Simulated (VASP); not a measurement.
A run of VASP 6.6.1 is set up as follows.

The input INCAR:

```
SYSTEM = InGaO
ALGO     = Normal         ! electronic algorithm
EDIFF    = 1E-6           ! SCF threshold, eV
ENCUT    = 600            ! plane-wave cutoff, eV
GGA      = PE             ! functional
GGA_COMPAT= .FALSE.      
ISIF     = 2              ! what is computed and relaxed
ISMEAR   = 0              ! smearing method
LASPH    = .TRUE.         ! aspherical terms in the spheres
LCHARG   = .FALSE.        ! write CHGCAR
LREAL    = .FALSE.        ! projectors in reciprocal space
LWAVE    = .FALSE.        ! write WAVECAR
NBANDS   = 23             ! bands
NELM     = 120            ! most SCF steps
PREC     = Accurate       ! precision mode
SIGMA    = 0.15           ! smearing width, eV
```

File KPOINTS:

```
k-points
0
G
  5 5 3
  0 0 0
```

Contents of POSCAR:

```
InGaO
1.0
    2.3271915033     -2.3071576742     -0.1953984178
    2.3271915033      2.3071576742     -0.1953984178
   -1.1110187349      0.0000000000      5.2215542021
In Ga O
1 1 1
Direct
    0.0000000000      0.0000000000      0.5000000000
    0.5000000000      0.5000000000      0.0000000000
    0.5000000000      0.5000000000      0.5000000000
```

Potentials or basis: VASP PAW PBE potentials, release 64 (In_d, Ga_d, O).

Command:

```console
$ cat potpaw_PBE.64/In_d/POTCAR potpaw_PBE.64/Ga_d/POTCAR potpaw_PBE.64/O/POTCAR > POTCAR
$ mpirun -np 1 vasp_std > vasp.out
```

Problem. Predict the pressure.

Solution. 0.1 GPa.

Problem. What does it give for the band gap on the k mesh?

Solution. Zero (bands 16 and 17 overlap by 0.59 eV).

Stress tensor (GPa, compression positive):
```
 0.00  0.00 -0.01
 0.00  0.29  0.00
-0.01  0.00  0.05
```

Caveat: the k points lie up to 0.41 Å⁻¹ apart, too coarse for converged energies and pressures of a metal; spin-orbit coupling is left out, which moves the levels of the heavy elements.

Run time: the PBE single point behind this (3 atoms in its input) took 40 s (wall time) on one MPI rank of Intel Xeon 8481C. The host was shared with other jobs.
